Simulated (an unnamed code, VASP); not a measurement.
## Two plane-wave programs on ZrSi2O6

```
Zr Si O
1.0
    -1.81629    1.81629    7.70586
     1.81629   -1.81629    7.70586
     1.81629    1.81629   -7.70586
Zr Si O
1 2 6
Direct
  0.50000 0.50000 0.00000
  0.83333 0.83333 0.00000
  0.16667 0.16667 0.00000
  0.91667 0.41667 0.50000
  0.58333 0.08333 0.50000
  0.25000 0.75000 0.50000
  0.08333 0.58333 0.50000
  0.75000 0.25000 0.50000
  0.41667 0.91667 0.50000
```

Alike in both runs: task relaxation of cell and atoms; functional PBE; k mesh 6 × 6 × 6; occupations gaussian, width 0.1 eV; no spin polarisation.

```csv
,VASP,unnamed code
version,VASP 6.6.1,unnamed code
potentials or method,"VASP PAW PBE potentials, release 64 (Zr_sv, Si, O), cutoff 600 eV","scalar-relativistic, plane waves, PAW"
valence electrons in the cell,56,56
```

|  | VASP | unnamed code | unnamed code less VASP |
| --- | --- | --- | --- |
| gap on the k mesh at the Fermi level, each at its own relaxed structure (eV) | 0.33 | 0.34 | +0.007 |
| relaxed volume (Å³/atom) | 9.16 | 9.17 | +0.007 |
| relaxed cell length with the largest relative difference (Å) | 7.630 | 7.635 | +0.0046 |

Noted on VASP's run: the volume moved by over 15 %.

Time and hardware:

|  | VASP | unnamed code |
| --- | --- | --- |
| wall time | not given | 108 s |
| run on | 1 core | 1 thread |
| processor | Intel Xeon 6975P-C (Granite Rapids) | AMD EPYC (Zen 3) |
| launch command | `mpirun -np 1 vasp_std > vasp.out` | `dft run input.yaml --threads 1 --pin off --max-ram 2560MiB --backend cpu --events-out ev --progress --plain --runs-dir out` |

Each time is that of a single run on a shared host, so it is rough. The unnamed code's time covers its whole relaxation, of 9 steps. The unnamed code was a development build. These times show the scale of the cost.
